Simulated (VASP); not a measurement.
# Br (Cmmm) in VASP: single point with PBE

Aim: the single point of Br with PBE.

All numbers are computed with VASP 6.6.1; they aren't measurements. Logs are shortened: lines on timing, memory, paths and dates and some standing lists are left out, and cuts for length are marked.

### 1 The cell of the first run

It takes space group Cmmm (No. 65, orthorhombic). The conventional cell has a = 5.320 Å, b = 8.278 Å, c = 8.044 Å, α = 90.00°, β = 90.00°, γ = 90.00°. Br (site symmetry 2) has 5 Br at 2.66 to 3.49 Å within 3.5 Å. Br (site symmetry mmm) has 8 Br at 3.49 Å within 4.6 Å.

### 2 Single point, PBE

Input file POSCAR:

```
Br
1.0
    2.6600688455     -4.1390786686      0.0000000000
    2.6600688455      4.1390786686      0.0000000000
    0.0000000000      0.0000000000      8.0437620383
Br
5
Direct
    0.5000000000      0.0000000000      0.3076847116
    0.0000000000      0.5000000000      0.6923152884
    0.0000000000      0.5000000000      0.3076847116
    0.5000000000      0.0000000000      0.6923152884
    0.0000000000      0.0000000000      0.0000000000
```

Input file INCAR.step1:

```
PREC     = Accurate       # precision mode
ENCUT    = 520            # plane-wave cutoff, eV
EDIFF    = 1E-6           # SCF threshold, eV
ISMEAR   = 0              # smearing method
SIGMA    = 0.1            # smearing width, eV
LREAL    = False          # projectors in reciprocal space
LASPH    = True           # aspherical terms in the spheres
NELM     = 80             # most SCF steps
ALGO     = Normal         # electronic algorithm
ISIF     = 2              # what is computed and relaxed
LWAVE    = False          # write WAVECAR
LCHARG   = True           # write CHGCAR
GGA      = PE             # functional
NBANDS   = 26             # bands
```

Input file KPOINTS.step1:

```
regular mesh
0
Gamma
  8 8 6
```

Input file INCAR.step2:

```
PREC     = Accurate       # precision mode
ENCUT    = 520            # plane-wave cutoff, eV
EDIFF    = 1E-6           # SCF threshold, eV
ISMEAR   = -5             # smearing method
SIGMA    = 0.1            # smearing width, eV
LREAL    = False          # projectors in reciprocal space
LASPH    = True           # aspherical terms in the spheres
NELM     = 80             # most SCF steps
ALGO     = Normal         # electronic algorithm
ISIF     = 2              # what is computed and relaxed
LWAVE    = False          # write WAVECAR
LCHARG   = False          # write CHGCAR
GGA      = PE             # functional
LORBIT   = 11             # projections on sites
NEDOS    = 2001           # points of the DOS
ICHARG   = 11             # starting density
```

Input file KPOINTS.step2:

```
regular mesh
0
Gamma
  12 12 9
```

Potentials or basis: VASP PAW PBE potentials, release 64 (Br).

Started as:

```
$ cat potpaw_PBE.64/Br/POTCAR > POTCAR
$ cp INCAR.step1 INCAR
$ cp KPOINTS.step1 KPOINTS
$ mpirun -np 1 vasp_std > vasp.out
$ cp INCAR.step2 INCAR
$ cp KPOINTS.step2 KPOINTS
$ mpirun -np 1 vasp_std > vasp.out
```

OUTCAR:

```text
PREC = Accurate
   ENCUT = 520
   EDIFF = 1E-6
   ISMEAR = -5
   LREAL = False
   LASPH = True
   NELM = 80
   ISIF = 2
   GGA = PE
   LORBIT = 11
   ICHARG = 11

 ion  position               nearest neighbor table
   1  0.500  0.000  0.308-   3 2.66   3 2.66
   2  0.000  0.500  0.692-   4 2.66   4 2.66
   3  0.000  0.500  0.308-   1 2.66   1 2.66
   4  0.500  0.000  0.692-   2 2.66   2 2.66
   5  0.000  0.000  0.000-

  LATTYP: Found a base centered orthorhombic cell.
 ALAT       =     5.3201376910
 B/A-ratio  =     1.5560043401
 C/A-ratio  =     1.5119462137

  Lattice vectors:

 A1 = (   2.6600688455,  -4.1390786686,   0.0000000000)
 A2 = (   2.6600688455,   4.1390786686,   0.0000000000)
 A3 = (   0.0000000000,   0.0000000000,   8.0437620383)

Analysis of symmetry for initial positions (statically):
=====================================================================
 Subroutine PRICEL returns:
 Original cell was already a primitive cell.

 Routine SETGRP: Setting up the symmetry group for a
 base centered orthorhombic supercell.

 Subroutine GETGRP returns: Found  8 space group operations
 (whereof  8 operations were pure point group operations)
 out of a pool of  8 trial point group operations.

The static configuration has the point symmetry D_2h.

Analysis of symmetry for dynamics (positions and initial velocities):
=====================================================================
 Subroutine PRICEL returns:
 Original cell was already a primitive cell.

 Routine SETGRP: Setting up the symmetry group for a
 base centered orthorhombic supercell.

 Subroutine GETGRP returns: Found  8 space group operations
 (whereof  8 operations were pure point group operations)
 out of a pool of  8 trial point group operations.

The dynamic configuration has the point symmetry D_2h.

 Subroutine INISYM returns: Found  8 space group operations
 (whereof  8 operations are pure point group operations),
 and found     1 'primitive' translations

----------------------------------------------------------------------------------------

                                     Primitive cell

  volume of cell :     177.1274

[... 102 lines left out ...]
   ISIF   =      2    stress and relaxation
   ISYM   =      2    0-nonsym 1-usesym 2-fastsym
   POTIM  = 0.5000    time-step for ionic-motion
   TEBEG  =    0.0;   TEEND  =   0.0 temperature during run
   PSTRESS=    0.0 pullay stress
   NELECT =      35.0000    total number of electrons
   NUPDOWN=      -1.0000    fix difference up-down
   EMIN   =  10.00;   EMAX   =-10.00  energy-range for DOS
   EFERMI =   0.00;   METHOD = LEGACY
   ISMEAR =    -5;   SIGMA  =   0.10  broadening in eV -4-tet -1-fermi 0-gaus
   EFERMI_NEDOS =   21; number of points for ismear=-14 and -15
   IALGO  =     38    algorithm
   IMIX   =      4    mixing-type and parameters
     AMIX     =   0.40;   BMIX     =  1.00
     AMIX_MAG =   1.60;   BMIX_MAG =  1.00
  volume/ion in A,a.u.               =      35.43       239.06
  Fermi-wavevector in a.u.,A,eV,Ry     =   0.953533  1.801916 12.370752  0.909225
  Thomas-Fermi vector in A             =   2.082196
   LORBIT       =     11    0 simple, 1 ext, 2 COOP (PROOUT), +10 PAW based schemes
   GGA     = PE    functional components
   LHFCALC =     F    Hartree Fock is set to
   AEXX    =    0.0000 exact exchange contribution
   IVDW    =     0    specifies the selected vdW correction
   LEPSILON=     F    determine dielectric tensor
   LRPA    =     F    only Hartree local field effects (RPA)
 non-spin polarized calculation
 Fermi weights with tetrahedron method with Bloechl corrections
  energy-cutoff  :      520.00
  volume of cell :      177.13
 maximum number of plane-waves:      4795
 NGX is ok and might be reduce to    40

 number of electron      34.9999993 magnetization

 Free energy of the ion-electron system (eV)
  ---------------------------------------------------
  ext. energy  EPLUGINS =         0.00000000
  ---------------------------------------------------
  free energy    TOTEN  =        -6.61705203 eV

  energy without entropy =       -6.61705203  energy(sigma->0) =       -6.61705203

 E-fermi :  -0.5349     XC(G=0):  -7.6298

 val. band max:       -0.5121813223   @ k =   0.4167   0.2500   0.4444
 cond. band min:      -0.5196944323   @ k =   0.4167   0.3333   0.3333
 fundamental gap:     -0.0075131100
 Fermi energy:        -0.5348860794

 k-point     1 :       0.0000    0.0000    0.0000
  band No.  band energies     occupation
      1     -16.2035      2.00000
      2     -15.7380      2.00000
      3     -13.7594      2.00000
      4     -13.5847      2.00000
      5     -13.3365      2.00000
      6      -6.2293      2.00000
[... 565 lines left out ...]
     20       0.9030      0.00000
     21       6.7512      0.00000

 [... further k-points ...]

------------------------ aborting loop because EDIFF is reached ----------------------------------------

  FORCE on cell =-STRESS in cart. coord.  units (eV):
  Direction    XX          YY          ZZ          XY          YZ          ZX
  --------------------------------------------------------------------------------------
  -------------------------------------------------------------------------------------
  Total        0.0424962     -1.2416444     -0.4775228      0.0000000      0.0000000      0.0000000
  in kB        0.3843921    -11.2310941     -4.3193549      0.0000000      0.0000000      0.0000000
  external PRESSURE =      -5.0553523 kB  Pullay stress =       0.0000000 kB

 VOLUME and BASIS-vectors are now :
 -----------------------------------------------------------------------------
  energy-cutoff  :      520.00
  volume of cell :      177.13
      direct lattice vectors                 reciprocal lattice vectors
     2.660068846 -4.139078669  0.000000000     0.187965060 -0.120799830  0.000000000
     2.660068846  4.139078669  0.000000000     0.187965060  0.120799830  0.000000000
     0.000000000  0.000000000  8.043762038     0.000000000  0.000000000  0.124319938

 POSITION                                       TOTAL-FORCE (eV/Angst)
 -----------------------------------------------------------------------------------
      1.33003     -2.06954      2.47494         0.000000     -0.000000     -0.035491
      1.33003      2.06954      5.56882        -0.000000      0.000000      0.035491
      1.33003      2.06954      2.47494        -0.000000      0.000000     -0.035491
      1.33003     -2.06954      5.56882        -0.000000      0.000000      0.035491
      0.00000      0.00000      0.00000        -0.000000     -0.000000     -0.000000
 -----------------------------------------------------------------------------------
    total drift:                                0.000000      0.000000     -0.000000

  FREE ENERGIE OF THE ION-ELECTRON SYSTEM (eV)
  ---------------------------------------------------
  free  energy   TOTEN  =        -6.6170520256 eV

  energy  without entropy=       -6.6170520256  energy(sigma->0) =       -6.61705203

 total charge

# of ion       s       p       d       tot
------------------------------------------
    1        1.648   2.998   0.029   4.675
    2        1.648   2.998   0.029   4.675
    3        1.648   2.998   0.029   4.675
    4        1.648   2.998   0.029   4.675
    5        1.631   3.154   0.005   4.791
--------------------------------------------------
tot          8.222  15.148   0.121  23.492
```

Run time: 9.9 min. Hardware: 1 thread of Intel Xeon Platinum 8488C (Sapphire Rapids), shared host; peak memory 0.7 GiB.

What came out:

```
Valence electrons inside the program's atomic spheres : Br 4.67, 4.79 (each value once)
```

Levels at points of the mesh, in eV from the Fermi level:
```
           k point  band 13  band 14  band 15  band 16  band 17  band 18  band 19  band 20  band 21
(0.00, 0.00, 0.00)    -1.53    -0.71    -0.60    -0.25    -0.17     0.30     2.96     3.21     5.47
(0.50, 0.00, 0.00)    -1.67    -1.62    -1.55    -1.03    -0.81    -0.63    -0.47     0.28     7.56
(0.50, 0.50, 0.00)    -0.71    -0.39    -0.39    -0.30    -0.03     0.22     2.99     3.25     6.17
```

Caveat: an odd number of electrons without spin polarisation forces a metal; a magnetic or distorted state may lie lower.
